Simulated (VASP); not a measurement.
# B2F (P3m1) in VASP: a series of runs

Runs on B2F. Level: PBE. Tasks: single point.

All numbers are computed with VASP 6.6.1; they aren't measurements. Logs are shortened: lines on timing, memory, paths and dates and some standing lists are left out, and cuts for length are marked.

**1. The cell of the first run**

It takes space group P3m1 (No. 156, trigonal). The conventional cell has a = 2.954 Å, b = 2.954 Å, c = 4.379 Å, α = 90.00°, β = 90.00°, γ = 120.00°. Within 2.3 Å of B (site symmetry 3m) lie 3 B at 1.76 Å. B (site symmetry 3m) has 1 F at 1.42 Å and 3 B at 1.76 Å within 1.9 Å. F (site symmetry 3m) has 1 B at 1.42 Å within 1.9 Å.

The cell was generated, and may not be a known phase.

**2. Single point, PBE, collinear spin**

Contents of INCAR:

```
  PREC = Accurate
  ENCUT = 600
  EDIFF = 1E-6
  ISMEAR = 0
  SIGMA = 0.1
  LREAL = F
  LASPH = T
  NELM = 200
  ALGO = Normal
  ISIF = 2
  LWAVE = F
  LCHARG = F
  ISPIN = 2
  MAGMOM = 0 0 1
  LORBIT = 11
  GGA = PE
  NBANDS = 18
  GGA_COMPAT = F
```

Contents of KPOINTS:

```
Automatic mesh
0
Gamma
  6 6 4
```

Contents of POSCAR:

```
B2F
1.0
    2.9539613475      0.0000000000      0.0000000000
   -1.4769806737      2.5582055687      0.0000000000
    0.0000000000      0.0000000000      4.3791413794
B F
2 1
Direct
    0.3333333333      0.6666666667      0.7665224364
    0.0000000000      0.0000000000      0.6719009295
    0.0000000000      0.0000000000      0.3473632841
```

Potentials or basis: VASP PAW PBE potentials, release 64 (B, F).

On the command line:

```
cat potpaw_PBE.64/B/POTCAR potpaw_PBE.64/F/POTCAR > POTCAR
mpirun -np 1 vasp_std > vasp.out
```

OUTCAR:

```text
PREC = Accurate
   ENCUT = 600
   EDIFF = 1E-6
   ISMEAR = 0
   LREAL = F
   LASPH = T
   NELM = 200
   ISIF = 2
   ISPIN = 2
   LORBIT = 11
   GGA = PE

 ion  position               nearest neighbor table
   1  0.333  0.667  0.767-   2 1.76   2 1.76   2 1.76
   2  0.000  0.000  0.672-   3 1.42   1 1.76   1 1.76   1 1.76
   3  0.000  0.000  0.347-   2 1.42

  LATTYP: Found a hexagonal cell.
 ALAT       =     2.9539613475
 C/A-ratio  =     1.4824640082

  Lattice vectors:

 A1 = (   2.9539613475,   0.0000000000,   0.0000000000)
 A2 = (  -1.4769806737,   2.5582055687,   0.0000000000)
 A3 = (   0.0000000000,   0.0000000000,   4.3791413794)

Analysis of symmetry for initial positions (statically):
=====================================================================
 Subroutine PRICEL returns:
 Original cell was already a primitive cell.

 Routine SETGRP: Setting up the symmetry group for a
 hexagonal supercell.

 Subroutine GETGRP returns: Found  6 space group operations
 (whereof  6 operations were pure point group operations)
 out of a pool of 24 trial point group operations.

The static configuration has the point symmetry C_3v.

Analysis of symmetry for dynamics (positions and initial velocities):
=====================================================================
 Subroutine PRICEL returns:
 Original cell was already a primitive cell.

 Routine SETGRP: Setting up the symmetry group for a
 hexagonal supercell.

 Subroutine GETGRP returns: Found  6 space group operations
 (whereof  6 operations were pure point group operations)
 out of a pool of 24 trial point group operations.

The dynamic configuration has the point symmetry C_3v.

Analysis of structural, dynamic, and magnetic symmetry:
=====================================================================
 Subroutine PRICEL returns:
 Original cell was already a primitive cell.

 Routine SETGRP: Setting up the symmetry group for a
 hexagonal supercell.

 Subroutine GETGRP returns: Found  6 space group operations
 (whereof  6 operations were pure point group operations)
 out of a pool of 24 trial point group operations.

The overall configuration has the point symmetry C_3v.

 Subroutine INISYM returns: Found  6 space group operations
 (whereof  6 operations are pure point group operations),
 and found     1 'primitive' translations

----------------------------------------------------------------------------------------

                                     Primitive cell

  volume of cell :      33.0925

  direct lattice vectors                    reciprocal lattice vectors
     2.953961347  0.000000000  0.000000000     0.338528465  0.195449500  0.000000000
    -1.476980674  2.558205569  0.000000000     0.000000000  0.390899001  0.000000000
     0.000000000  0.000000000  4.379141379     0.000000000  0.000000000  0.228355267

  length of vectors
     2.953961347  2.953961347  4.379141379     0.390899001  0.390899001  0.228355267

  position of ions in fractional coordinates (direct lattice)
     0.333333333  0.666666667  0.766522436
     0.000000000  0.000000000  0.671900929
     0.000000000  0.000000000  0.347363284

  ion indices of the primitive-cell ions
   primitive index   ion index
                 1           1
                 2           2
                 3           3

----------------------------------------------------------------------------------------

 KPOINTS: Automatic mesh

Automatic generation of k-mesh.
 Grid dimensions read from file:
 generate k-points for:    6    6    4

 Generating k-lattice:

  Cartesian coordinates                     Fractional coordinates (reciprocal lattice)
     0.056421411  0.032574917  0.000000000     0.166666667  0.000000000  0.000000000
     0.000000000  0.065149833  0.000000000     0.000000000  0.166666667  0.000000000
     0.000000000  0.000000000  0.057088817     0.000000000  0.000000000  0.250000000

  Length of vectors
     0.065149833  0.065149833  0.057088817

  Shift w.r.t. Gamma in fractional coordinates (k-lattice)
     0.000000000  0.000000000  0.000000000

 Subroutine IBZKPT returns following result:
 ===========================================

 Found     24 irreducible k-points:

 Following reciprocal coordinates:
            Coordinates               Weight
  0.000000  0.000000  0.000000      1.000000
  0.166667 -0.000000  0.000000      6.000000
  0.333333  0.000000  0.000000      6.000000
  0.500000 -0.000000  0.000000      3.000000
  0.166667  0.166667  0.000000      6.000000
  0.333333  0.166667  0.000000     12.000000
[... 16 lines left out ...]
  0.333333  0.166667  0.500000     12.000000
  0.333333  0.333333  0.500000      2.000000
   k-points           NKPTS =     24   k-points in BZ     NKDIM =     24   number of bands    NBANDS=     18
   number of dos      NEDOS =    301   number of ions     NIONS =      3
   total plane-waves  NPLWV =  20736
   dimension x,y,z NGX =    24 NGY =   24 NGZ =   36
   dimension x,y,z NGXF=    48 NGYF=   48 NGZF=   72
   ions per type =               2   1
   NGX,Y,Z   is equivalent  to a cutoff of  13.51, 13.51, 13.67 a.u.
   NGXF,Y,Z  is equivalent  to a cutoff of  27.01, 27.01, 27.33 a.u.
 SYSTEM =  unknown system
   PREC   = accura    normal or accurate (medium, high low for compatibility)
   ISTART =      0    job   : 0-new  1-cont  2-samecut
   ICHARG =      2    charge: 1-file 2-atom 10-const
   ISPIN  =      2    spin polarized calculation?
   LNONCOLLINEAR =      F non collinear calculations
   LSORBIT =      F    spin-orbit coupling
   LASPH  =      T    aspherical Exc in radial PAW
   ENCUT  =  600.0 eV  44.10 Ry    6.64 a.u.   5.90  5.90  8.75*2*pi/ulx,y,z
   NELM   =    200;   NELMIN=  2; NELMDL= -5     # of ELM steps
   EDIFF  = 0.1E-05   stopping-criterion for ELM
   LREAL  =      F    real-space projection
   EDIFFG = 0.1E-04   stopping-criterion for IOM
   NSW    =      0    number of steps for IOM
   IBRION =     -1    ionic relax: 0-MD 1-quasi-New 2-CG
   NFREE  =      0    steps in history (QN), initial steepest desc. (CG)
   ISIF   =      2    stress and relaxation
   ISYM   =      2    0-nonsym 1-usesym 2-fastsym
   POTIM  = 0.5000    time-step for ionic-motion
   TEBEG  =    0.0;   TEEND  =   0.0 temperature during run
   PSTRESS=    0.0 pullay stress
   NELECT =      13.0000    total number of electrons
   NUPDOWN=      -1.0000    fix difference up-down
   EMIN   =  10.00;   EMAX   =-10.00  energy-range for DOS
   EFERMI =   0.00;   METHOD = LEGACY
   ISMEAR =     0;   SIGMA  =   0.10  broadening in eV -4-tet -1-fermi 0-gaus
   EFERMI_NEDOS =   21; number of points for ismear=-14 and -15
   IALGO  =     38    algorithm
   IMIX   =      4    mixing-type and parameters
     AMIX     =   0.40;   BMIX     =  1.00
     AMIX_MAG =   1.60;   BMIX_MAG =  1.00
  volume/ion in A,a.u.               =      11.03        74.44
  Fermi-wavevector in a.u.,A,eV,Ry     =   1.198983  2.265749 19.559181  1.437559
  Thomas-Fermi vector in A             =   2.334857
   LORBIT       =     11    0 simple, 1 ext, 2 COOP (PROOUT), +10 PAW based schemes
   GGA     = PE    functional components
   LHFCALC =     F    Hartree Fock is set to
   AEXX    =    0.0000 exact exchange contribution
   IVDW    =     0    specifies the selected vdW correction
   LEPSILON=     F    determine dielectric tensor
   LRPA    =     F    only Hartree local field effects (RPA)
 spin polarized calculation
 Gauss-broadening in eV      SIGMA  =   0.10
  energy-cutoff  :      600.00
  volume of cell :       33.09
 maximum number of plane-waves:      1116
   NGX = 11   NGY = 11   NGZ = 17

 number of electron      12.9999997 magnetization      -0.0002960

 number of electron      12.9999997 magnetization       0.0000456

 Free energy of the ion-electron system (eV)
  ---------------------------------------------------
  ext. energy  EPLUGINS =         0.00000000
  ---------------------------------------------------
  free energy    TOTEN  =       -15.80472075 eV

  energy without entropy =      -15.79802680  energy(sigma->0) =      -15.80137377

 E-fermi :   1.4943     XC(G=0):  -9.3808

 val. band max:        1.4644570691   @ k =   0.1667  -0.0000   0.5000
 cond. band min:       1.5327536283   @ k =   0.3333   0.0000   0.5000
 fundamental gap:      0.0682965593
 Fermi energy:         1.4942919845

 spin component 1

 k-point     1 :       0.0000    0.0000    0.0000
  band No.  band energies     occupation
      1     -23.3973      1.00000
      2      -8.9387      1.00000
      3      -6.0960      1.00000
      4      -3.1451      1.00000
      5      -3.1451      1.00000
      6       2.8396      0.00000
[... 10 lines left out ...]
     17      22.1373      0.00000
     18      24.8547      0.00000

 k-point     2 :       0.1667   -0.0000    0.0000
  band No.  band energies     occupation
      1     -23.3259      1.00000
      2      -8.5958      1.00000
      3      -5.9460      1.00000
      4      -3.5496      1.00000
      5      -3.2717      1.00000
      6       1.7223      0.00063
[... 10 lines left out ...]
     17      22.3789      0.00000
     18      23.4340      0.00000

 k-point     3 :       0.3333    0.0000    0.0000
  band No.  band energies     occupation
      1     -23.1796      1.00000
      2      -7.6609      1.00000
      3      -5.8252      1.00000
      4      -4.0708      1.00000
      5      -3.5240      1.00000
      6      -0.8248      1.00000
[... 412 lines left out ...]
 k-point    23 :       0.3333    0.1667    0.5000
  band No.  band energies     occupation
      1     -23.1019      1.00000
      2      -7.2554      1.00000
      3      -5.6711      1.00000
      4      -4.0484      1.00000
      5      -3.3165      1.00000
      6      -1.9001      1.00000
[... 10 lines left out ...]
     17      21.9257      0.00000
     18      23.7800      0.00000

 k-point    24 :       0.3333    0.3333    0.5000
  band No.  band energies     occupation
      1     -23.0651      1.00000
      2      -6.6704      1.00000
      3      -5.5603      1.00000
      4      -4.8060      1.00000
      5      -2.5598      1.00000
      6      -2.1419      1.00000
[... 10 lines left out ...]
     17      21.1576      0.00000
     18      23.7543      0.00000
 Fermi energy:         1.4942919845

 spin component 2

 k-point     1 :       0.0000    0.0000    0.0000
  band No.  band energies     occupation
      1     -23.3973      1.00000
      2      -8.9386      1.00000
      3      -6.0959      1.00000
      4      -3.1451      1.00000
      5      -3.1451      1.00000
      6       2.8397      0.00000
[... 10 lines left out ...]
     17      22.1373      0.00000
     18      24.8547      0.00000

 k-point     2 :       0.1667   -0.0000    0.0000
  band No.  band energies     occupation
      1     -23.3259      1.00000
      2      -8.5958      1.00000
      3      -5.9460      1.00000
      4      -3.5496      1.00000
      5      -3.2717      1.00000
      6       1.7224      0.00063
[... 10 lines left out ...]
     17      22.3789      0.00000
     18      23.4340      0.00000

 k-point     3 :       0.3333    0.0000    0.0000
  band No.  band energies     occupation
      1     -23.1796      1.00000
      2      -7.6609      1.00000
      3      -5.8252      1.00000
      4      -4.0708      1.00000
      5      -3.5240      1.00000
      6      -0.8247      1.00000
[... 412 lines left out ...]
 k-point    23 :       0.3333    0.1667    0.5000
  band No.  band energies     occupation
      1     -23.1019      1.00000
      2      -7.2553      1.00000
      3      -5.6711      1.00000
      4      -4.0484      1.00000
      5      -3.3165      1.00000
      6      -1.9001      1.00000
[... 10 lines left out ...]
     17      21.9257      0.00000
     18      23.7800      0.00000

 k-point    24 :       0.3333    0.3333    0.5000
  band No.  band energies     occupation
      1     -23.0651      1.00000
      2      -6.6704      1.00000
      3      -5.5603      1.00000
      4      -4.8060      1.00000
      5      -2.5598      1.00000
      6      -2.1419      1.00000
[... 10 lines left out ...]
     17      21.1576      0.00000
     18      23.7543      0.00000

------------------------ aborting loop because EDIFF is reached ----------------------------------------

  FORCE on cell =-STRESS in cart. coord.  units (eV):
  Direction    XX          YY          ZZ          XY          YZ          ZX
  --------------------------------------------------------------------------------------
  -------------------------------------------------------------------------------------
  Total       -0.0260570     -0.0260570      0.2466499     -0.0000000      0.0000000      0.0000000
  in kB       -1.2615553     -1.2615553     11.9415937     -0.0000000      0.0000000      0.0000000
  external PRESSURE =       3.1394944 kB  Pullay stress =       0.0000000 kB

 VOLUME and BASIS-vectors are now :
 -----------------------------------------------------------------------------
  energy-cutoff  :      600.00
  volume of cell :       33.09
      direct lattice vectors                 reciprocal lattice vectors
     2.953961347  0.000000000  0.000000000     0.338528465  0.195449500  0.000000000
    -1.476980674  2.558205569  0.000000000     0.000000000  0.390899001  0.000000000
     0.000000000  0.000000000  4.379141379     0.000000000  0.000000000  0.228355267

 POSITION                                       TOTAL-FORCE (eV/Angst)
 -----------------------------------------------------------------------------------
     -0.00000      1.70547      3.35671        -0.000000     -0.000000      0.017905
      0.00000      0.00000      2.94235         0.000000      0.000000      0.217967
      0.00000      0.00000      1.52115        -0.000000     -0.000000     -0.235872
 -----------------------------------------------------------------------------------
    total drift:                                0.000000      0.000000      0.000116

  FREE ENERGIE OF THE ION-ELECTRON SYSTEM (eV)
  ---------------------------------------------------
  free  energy   TOTEN  =       -15.8047207469 eV

  energy  without entropy=      -15.7980268006  energy(sigma->0) =      -15.80137377

 total charge

# of ion       s       p       d       tot
------------------------------------------
    1        0.803   0.944   0.000   1.746
    2        0.714   1.244   0.000   1.958
    3        1.742   4.355   0.000   6.097
--------------------------------------------------
tot          3.258   6.543   0.000   9.802

 magnetization (x)

# of ion       s       p       d       tot
------------------------------------------
    1        0.000   0.000   0.000   0.000
    2       -0.000   0.000   0.000   0.000
    3       -0.000   0.000   0.000   0.000
--------------------------------------------------
tot         -0.000   0.000   0.000   0.000
```

It took 23 s on 1 thread of Intel Xeon (Emerald Rapids), shared host; peak memory 0.17 GiB.

What came out:

```
Free energy                                           : -15.8047 eV
Pressure                                              : 0.3 GPa
Largest force                                         : 0.236 eV/Å
Net moment                                            : 0.00 μB per cell
Valence electrons inside the program's atomic spheres : B 1.75, 1.96; F 6.10
```

Forces in eV/Å, atoms in the order of the input:
```
B    0.000  0.000  0.018
B    0.000  0.000  0.218
F    0.000  0.000 -0.236
```

Levels at points of the mesh, in eV from the Fermi level:
Spin up:
```csv
k point,band 4,band 5,band 6,band 7,band 8,band 9,band 10,band 11
"(0.00, 0.00, 0.00)",-4.64,-4.64,1.35,1.99,1.99,7.48,8.80,8.80
"(0.50, 0.00, 0.00)",-5.39,-5.14,-3.79,-0.17,2.38,7.22,10.13,12.96
"(0.00, 0.00, 0.50)",-4.61,-4.61,-0.52,1.89,1.89,8.82,8.82,10.68
"(0.50, 0.00, 0.50)",-5.07,-4.70,-4.27,-0.37,2.58,6.97,9.09,13.46
```
Spin down:
```tsv
k point	band 4	band 5	band 6	band 7	band 8	band 9	band 10	band 11
(0.00, 0.00, 0.00)	-4.64	-4.64	1.35	1.99	1.99	7.48	8.80	8.80
(0.50, 0.00, 0.00)	-5.39	-5.14	-3.79	-0.17	2.38	7.22	10.13	12.96
(0.00, 0.00, 0.50)	-4.61	-4.61	-0.52	1.89	1.89	8.82	8.82	10.68
(0.50, 0.00, 0.50)	-5.07	-4.70	-4.27	-0.37	2.58	6.97	9.09	13.46
```

Caveat: the k points lie up to 0.41 Å⁻¹ apart.

[end of part 1 of 2]
